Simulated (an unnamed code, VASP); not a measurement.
**SnO2 in VASP and in the unnamed code**

INCAR

```
SYSTEM = SnO2
  PREC = Accurate
  ENCUT = 520
  EDIFF = 1E-7
  ISMEAR = 0
  SIGMA = 0.05
  LREAL = .False.
  LASPH = .True.
  NELM = 100
  ALGO = Normal
  ISIF = 2
  LWAVE = .False.
  LCHARG = .False.
  GGA = PE
  NBANDS = 35
```

The input KPOINTS:

```
regular mesh
0
Gamma
  6 6 8
  0 0 0
```

POSCAR

```
SnO2
1.0
    4.8265176357      0.0000000000      0.0000000000
    0.0000000000      4.8283676035      0.0000000000
    0.0000000000      0.0000000000      3.2381666599
Sn O
2 4
Direct
    0.5000000000      0.4896445333      0.5000000000
    0.0000000000      0.0000000000      0.0000000000
    0.3064962475      0.3066616298      0.0000000000
    0.8064962475      0.1933383702      0.5000000000
    0.1935037525      0.8066616298      0.5000000000
    0.6935037525      0.6933383702      0.0000000000
```

Input for the unnamed code:

```yaml
crystal:
  lattice:
    - [4.8265176357, 0.0, 0.0]
    - [0.0, 4.8283676035, 0.0]
    - [0.0, 0.0, 3.2381666599]
  atoms:
    - { symbol: Sn, position: [0.5, 0.4896445333, 0.5] }
    - { symbol: Sn, position: [0.0, 0.0, 0.0] }
    - { symbol: O, position: [0.3064962475, 0.3066616298, 0.0] }
    - { symbol: O, position: [0.8064962475, 0.1933383702, 0.5] }
    - { symbol: O, position: [0.1935037525, 0.8066616298, 0.5] }
    - { symbol: O, position: [0.6935037525, 0.6933383702, 0.0] }
basis:
  ecutwfc: 420
kpoints:
  mp_grid: { grid: [6, 6, 8] }
hamiltonian:
  xc: pbe
scf:
  occupations: { method: gaussian, width: 0.05 }
output:
  forces: true
  stress: true
  eigenvalues: true
```

Alike in both runs: task single point; functional PBE; k mesh 6 × 6 × 8; occupations gaussian, width 0.05 eV; no spin polarisation.

|  | VASP | unnamed code |
| --- | --- | --- |
| version | VASP 6.6.1 | unnamed code |
| potentials or method | VASP PAW PBE potentials, release 64 (Sn_d, O) | scalar-relativistic, plane waves, PAW |
| plane-wave cutoff (eV) | 520 | 420 |
| valence electrons in the cell | 52 | 52 |

|  | VASP | unnamed code | unnamed code less VASP |
| --- | --- | --- | --- |
| gap on the k mesh at the Fermi level (eV) | 0.64 | 0.66 | +0.012 |
| least direct gap on the mesh (eV) | 0.64 | 0.66 | +0.012 |
| pressure (GPa) | 0.7 | 0.1 | -0.60 |
| traceless stress, the component that is largest in VASP (GPa) | -0.24 | -0.14 | +0.101 |
| rms of the force components (eV/Å) | 0.293 | 0.289 | -0.0041 |

Atom by atom the forces differ by 0.009 eV/Å (rms over components). With one functional, cell and mesh, what is left measures potentials, basis and numerics.

Cost of the runs:

|  | VASP | unnamed code |
| --- | --- | --- |
| wall time | not given | 23 s |
| run on | 1 core | 1 thread |
| processor | Intel Xeon Platinum 8488C (Sapphire Rapids) | Arm Neoverse V2 |
| launch command | `mpirun -np 1 vasp_std > vasp.out` | `dft run input.yaml --threads 1 --pin off --max-ram 2560MiB --backend cpu --events-out ev --progress --plain --runs-dir out` |

Each time is that of a single run on a shared host, so it is rough. A time includes anything else that the run computed. The unnamed code was a development build. These times show the scale of the cost.
